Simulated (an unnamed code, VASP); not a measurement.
# Cd in VASP and in the unnamed code

```
CELL_PARAMETERS angstrom
3.11355 0.00000 0.00000
-1.55678 2.69642 0.00000
0.00000 0.00000 10.49982
ATOMIC_POSITIONS crystal
Cd 0.66667 0.33333 0.75000
Cd 0.00000 0.00000 0.50000
Cd 0.33333 0.66667 0.25000
Cd 0.00000 0.00000 0.00000
```

Alike in both runs: task single point; functional PBE; k mesh 10 × 10 × 3; occupations fermi-dirac, width 0.05 eV; no spin polarisation.

|  | VASP | unnamed code |
| --- | --- | --- |
| version | VASP 6.6.1 | unnamed code |
| potentials or method | VASP PAW PBE potentials, release 64 (Cd) | unnamed-code PAW |
| plane-wave cutoff (eV) | 520 | 420 |
| valence electrons in the cell | 48 | 80 |

|  | VASP | unnamed code | unnamed code less VASP |
| --- | --- | --- | --- |
| gap on the k mesh at the Fermi level (eV) | none | none | - |
| pressure (GPa) | 1.9 | 1.6 | -0.28 |
| traceless stress, the component that is largest in VASP (GPa) | -0.13 | -0.12 | +0.013 |

A gap of «none» marks a metal or a gap that the smearing closes. The functional is the same, so the differences come from potentials, cutoffs and numerics. VASP's potentials hold 48 valence electrons a cell and the unnamed code's 80, so a difference there can come from the potentials and not from the codes.

Cost of the runs:

- unnamed code: 2 s of wall time on 2 threads of an Arm Neoverse V2, started by `dft run input.yaml --threads 2 --pin off --max-ram 5120MiB --backend cpu --events-out ev --progress --plain --runs-dir out`.

Each time is that of a single run on a host shared with other jobs, which can slow it. A time includes anything else that the run computed. The unnamed code was a development build.
